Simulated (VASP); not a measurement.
# CO2 (Pa-3) in VASP: a series of runs, part 3 of 3

VASP 6.6.1. The steps go on from the part before.

### 6 Relaxation of cell and atoms, PBEsol, target pressure 5.9 GPa, at which the enthalpy is minimised

This run uses another cell than the first one, of 14.87 Å³/atom.

The input, INCAR:

```
SYSTEM = CO2
PREC = Accurate
ENCUT = 600
EDIFF = 1E-6
ISMEAR = 0
SIGMA = 0.1
LREAL = .FALSE.
LASPH = .TRUE.
NELM = 60
ALGO = Normal
ISIF = 3
LWAVE = .FALSE.
LCHARG = .FALSE.
GGA = PS
IBRION = 2
NSW = 80
EDIFFG = -0.05
PSTRESS = 59.0
```

The input, KPOINTS:

```
regular mesh
0
G
  4 4 4
  0 0 0
```

The input, POSCAR:

```
CO2
1.0
    5.6300000000      0.0000000000      0.0000000000
    0.0000000000      5.6300000000      0.0000000000
    0.0000000000      0.0000000000      5.6300000000
C O
4 8
Direct
    0.0000000000      0.0000000000      0.0000000000
    0.5000000000      0.0000000000      0.5000000000
    0.5000000000      0.5000000000      0.0000000000
    0.0000000000      0.5000000000      0.5000000000
    0.1080000000      0.1080000000      0.1080000000
    0.3920000000      0.8920000000      0.6080000000
    0.6080000000      0.3920000000      0.8920000000
    0.8920000000      0.6080000000      0.3920000000
    0.8920000000      0.8920000000      0.8920000000
    0.6080000000      0.1080000000      0.3920000000
    0.3920000000      0.6080000000      0.1080000000
    0.1080000000      0.3920000000      0.6080000000
```

Potentials or basis: VASP PAW PBE potentials, release 64 (C, O).

Launch:

```sh
$ cat potpaw_PBE.64/C/POTCAR potpaw_PBE.64/O/POTCAR > POTCAR
$ mpirun -np 1 vasp_std > vasp.out
```

Wall time 32 min (1 thread of Oxide Virtual Turin-like, shared host); peak memory 0.33 GiB.

The run converged. Its results:

```
Free energy                                                : -94.8132 eV
Relaxed volume                                             : 10.95 Å³/atom
Relaxed cell                                               : a = 5.084 Å, b = 5.084 Å, c = 5.084 Å, α = 90.00°, β = 90.00°, γ = 90.00°
Space group after relaxing (to 0.1 Å)                      : Pa-3 (No. 205)
Energy change on relaxing (the run minimises the enthalpy) : -618.0 meV/atom
Ionic steps                                                : 26
Pressure after relaxing                                    : 5.9 GPa
Largest force after relaxing                               : 0.004 eV/Å
Band gap on the k mesh                                     : 7.02 eV
```

Forces in eV/Å, atoms in the order of the input:
```
C    0.000  0.000  0.000
C    0.000  0.000  0.000
C    0.000  0.000  0.000
C    0.000  0.000  0.000
O   -0.002 -0.002 -0.002
O    0.002  0.002 -0.002
O   -0.002  0.002  0.002
O    0.002 -0.002  0.002
O    0.002  0.002  0.002
O   -0.002 -0.002  0.002
O    0.002 -0.002 -0.002
O   -0.002  0.002 -0.002
```

Step by step:
| step | energy change (eV) | largest force (eV/Å) | pressure (GPa) | volume (Å³) |
| --- | --- | --- | --- | --- |
| 1 | 0.0000 | 19.0705 | 47.47 | 178.45 |
| 2 | 59.9849 | 1.7904 | -16.42 | 297.81 |
| 3 | 54.0420 | 3.4699 | -19.15 | 273.35 |
| 4 | 43.6357 | 6.9681 | -26.42 | 249.20 |
| 5 | 14.6999 | 11.3286 | -34.73 | 211.86 |
| 6 | -1.2043 | 9.3658 | -27.11 | 194.68 |
| 7 | -6.6462 | 5.1074 | -14.39 | 186.45 |
| 8 | -7.8760 | 1.5191 | -4.25 | 182.42 |
| 9 | -7.9652 | 0.4167 | 1.08 | 180.71 |
| 10 | -7.9507 | 0.6545 | 2.11 | 171.53 |
| 11 | -7.6827 | 1.6607 | 8.00 | 145.88 |
| 12 | -4.2428 | 4.9600 | 46.48 | 102.51 |
| 13 | -7.2189 | 3.4023 | 15.87 | 137.27 |
| 14 | -7.2376 | 3.2045 | 15.47 | 136.47 |
| 15 | -7.2727 | 2.6321 | 14.28 | 134.07 |
| 16 | -7.2511 | 1.5526 | 12.19 | 129.36 |
| 17 | -6.8532 | 0.3591 | 9.13 | 120.27 |
| 18 | -7.1474 | 0.8321 | 11.06 | 125.75 |
| 19 | -7.1391 | 0.7834 | 10.96 | 125.53 |
| 20 | -7.1783 | 0.7129 | 10.39 | 126.25 |
| 21 | -7.2868 | 0.5038 | 8.76 | 128.42 |
| 22 | -7.4657 | 0.1017 | 5.82 | 132.85 |
| 23 | -7.4370 | 0.1741 | 6.32 | 132.04 |
| 24 | -7.4301 | 0.1111 | 6.15 | 131.83 |
| 25 | -7.4093 | 0.0592 | 5.73 | 131.25 |
| 26 | -7.4163 | 0.0042 | 5.86 | 131.44 |

Final structure:
```yaml
crystal:
  lattice:
    - [5.08441, 0.00000, 0.00000]
    - [0.00000, 5.08441, 0.00000]
    - [0.00000, 0.00000, 5.08441]
  atoms:
    - { symbol: C, position: [0.00000, 0.00000, 0.00000] }
    - { symbol: C, position: [0.50000, 0.00000, 0.50000] }
    - { symbol: C, position: [0.50000, 0.50000, 0.00000] }
    - { symbol: C, position: [0.00000, 0.50000, 0.50000] }
    - { symbol: O, position: [0.13279, 0.13279, 0.13279] }
    - { symbol: O, position: [0.36721, 0.86721, 0.63279] }
    - { symbol: O, position: [0.63279, 0.36721, 0.86721] }
    - { symbol: O, position: [0.86721, 0.63279, 0.36721] }
    - { symbol: O, position: [0.86721, 0.86721, 0.86721] }
    - { symbol: O, position: [0.63279, 0.13279, 0.36721] }
    - { symbol: O, position: [0.36721, 0.63279, 0.13279] }
    - { symbol: O, position: [0.13279, 0.36721, 0.63279] }
```

Levels at points of the mesh, in eV from the valence-band top:
| k point | band 29 | band 30 | band 31 | band 32 | band 33 | band 34 | band 35 | band 36 |
| --- | --- | --- | --- | --- | --- | --- | --- | --- |
| (0.00, 0.00, 0.00) | -0.40 | -0.40 | 0.00 | 0.00 | 7.02 | 7.47 | 7.47 | 7.47 |
| (0.50, 0.00, 0.00) | -0.58 | -0.58 | -0.12 | -0.12 | 7.40 | 7.40 | 7.80 | 7.80 |
| (0.50, 0.50, 0.00) | -0.50 | -0.50 | -0.50 | -0.50 | 7.40 | 7.40 | 7.40 | 7.40 |
| (0.50, 0.50, 0.50) | -0.62 | -0.62 | -0.62 | -0.62 | 7.34 | 7.34 | 7.34 | 7.34 |

Caveat: the cell is relaxed towards a set pressure, so the run minimises the enthalpy, not the energy; the volume moved by over 15 % at a fixed basis, so the end points are rough; this functional lacks dispersion, which holds the molecules together, so the pressure and a relaxed volume are unreliable; the PAW data sets were made with another functional, which shifts forces and pressure a little. A k mesh can miss the band edges.

### 7 Summary

| task | cell | k mesh | cutoff (eV) | smearing | gap on the mesh (eV) | pressure (GPa) | largest force (eV/Å) |
| --- | --- | --- | --- | --- | --- | --- | --- |
| single point | a = 5.104 Å, 12 atoms, atomic positions A | 4 × 4 × 4 | 520 | gaussian 0.1 eV | 7.07 | 8.1 | 0.72 |
| single point | a = 5.102 Å, 12 atoms, atomic positions A | 6 × 6 × 6 | 520 | gaussian 0.01 eV | 7.08 | 8.1 | 0.72 |
| single point | a = 5.102 Å, 12 atoms, atomic positions A | 6 × 6 × 6 | 520 | gaussian 0.02 eV | 7.08 | 8.1 | 0.72 |
| relaxation of cell and atoms | relaxed to 5.9 GPa from a = 5.104 Å, 12 atoms, atomic positions A | 4 × 4 × 4 | 600 | gaussian 0.1 eV | 6.99 | 5.3 | 0.01 |
| relaxation of cell and atoms | relaxed to 5.9 GPa from a = 5.630 Å, 12 atoms, atomic positions B | 4 × 4 × 4 | 600 | gaussian 0.1 eV | 7.02 | 5.9 | - |

Alike in all rows: level PBEsol; potentials or basis VASP PAW PBE potentials, release 64 (C, O); no spin polarisation.

Caveats: this functional lacks dispersion, which holds the molecules together, so the pressure and a relaxed volume are unreliable; the PAW data sets were made with another functional, which shifts forces and pressure a little; the cell stands under pressure (at least some runs); the cell is relaxed towards a set pressure, so the run minimises the enthalpy, not the energy (at least some runs); the volume moved by over 15 % at a fixed basis, so the end points are rough (at least some runs).

Total energies depend on the potentials used, so only differences within one code and one set of settings carry meaning.
